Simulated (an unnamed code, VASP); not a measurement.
## AlN: VASP beside the unnamed code

Contents of INCAR:

```
SYSTEM = AlN
PREC     = Accurate       ! precision mode
ENCUT    = 520            ! plane-wave cutoff, eV
EDIFF    = 1E-7           ! SCF threshold, eV
ISMEAR   = 0              ! smearing method
SIGMA    = 0.05           ! smearing width, eV
LREAL    = .False.        ! projectors in reciprocal space
LASPH    = .True.         ! aspherical terms in the spheres
NELM     = 60             ! most SCF steps
ALGO     = Normal         ! electronic algorithm
ISIF     = 2              ! what is computed and relaxed
LWAVE    = .False.        ! write WAVECAR
LCHARG   = .False.        ! write CHGCAR
GGA      = PS             ! functional
NBANDS   = 26             ! bands
```

KPOINTS

```
Automatic mesh
0
Gamma
  6 6 6
  0 0 0
```

File POSCAR:

```
AlN
1.0
    4.3771405283      0.0000000000      0.0000000000
    0.0000000000     -4.3771405283      0.0000000000
    0.0000000000      0.0000000000     -4.3771405283
Al N
4 4
Direct
   -0.0407094330      0.1439295805     -0.0407094330
    0.5000000000      0.5000000000      0.0000000000
    0.5000000000      0.0000000000      0.5000000000
    0.0000000000      0.5000000000      0.5000000000
    0.7500000000      0.7500000000      0.7500000000
    0.2500000000      0.2500000000      0.7500000000
    0.2500000000      0.7500000000      0.2500000000
    0.7500000000      0.2500000000      0.2500000000
```

Input for the unnamed code:

```yaml
crystal:
  lattice:
    - [4.3771405283, 0.0, 0.0]
    - [0.0, -4.3771405283, 0.0]
    - [0.0, 0.0, -4.3771405283]
  atoms:
    - { symbol: Al, position: [-0.040709433, 0.1439295805, -0.040709433] }
    - { symbol: Al, position: [0.5, 0.5, 0.0] }
    - { symbol: Al, position: [0.5, 0.0, 0.5] }
    - { symbol: Al, position: [0.0, 0.5, 0.5] }
    - { symbol: "N", position: [0.75, 0.75, 0.75] }
    - { symbol: "N", position: [0.25, 0.25, 0.75] }
    - { symbol: "N", position: [0.25, 0.75, 0.25] }
    - { symbol: "N", position: [0.75, 0.25, 0.25] }
basis:
  ecutwfc: 420
kpoints:
  mp_grid: { grid: [6, 6, 6] }
hamiltonian:
  xc: pbesol
  pseudopotentials: { kind: paw, paw: { folder: soft_1 } }
scf:
  occupations: { method: gaussian, width: 0.05 }
output:
  forces: true
  stress: true
  eigenvalues: true
```

Alike in both runs: task single point; functional PBEsol; k mesh 6 × 6 × 6; occupations gaussian, width 0.05 eV; no spin polarisation.

|  | VASP | unnamed code |
| --- | --- | --- |
| version | VASP 6.6.1 | unnamed code |
| potentials or method | VASP PAW PBE potentials, release 64 (Al, N) | scalar-relativistic, plane waves, PAW |
| plane-wave cutoff (eV) | 520 | 420 |
| valence electrons in the cell | 32 | 32 |

```csv
,VASP,unnamed code,unnamed code less VASP
gap on the k mesh at the Fermi level (eV),none,none,-
pressure (GPa),10.9,10.7,-0.24
"traceless stress, the component that is largest in VASP (GPa)",-15.03,-14.86,+0.173
rms of the force components (eV/Å),2.551,2.520,-0.0312
```

VASP's potentials were made for PBE, not for PBEsol, and the unnamed code warns of the same on its side. Atom by atom the forces differ by 0.040 eV/Å (rms over components). A gap of «none» marks a metal or a gap that the smearing closes.

Cost of the runs:

|  | VASP | unnamed code |
| --- | --- | --- |
| wall time | not given | 14 s |
| run on | 1 core | 2 threads |
| processor | Intel Xeon Platinum 8375C (Ice Lake) | Intel Xeon at 2.5 GHz (Skylake/Cascade Lake) |
| launch command | `mpirun -np 1 vasp_std > vasp.out` | `dft run input.yaml --threads 2 --pin off --max-ram 4096MiB --backend cpu --events-out ev --progress --plain --runs-dir out` |

Each run was timed once on a host shared with other jobs, which can slow it. A time includes anything else that the run computed. The unnamed code was a development build. These times show the scale of the cost.
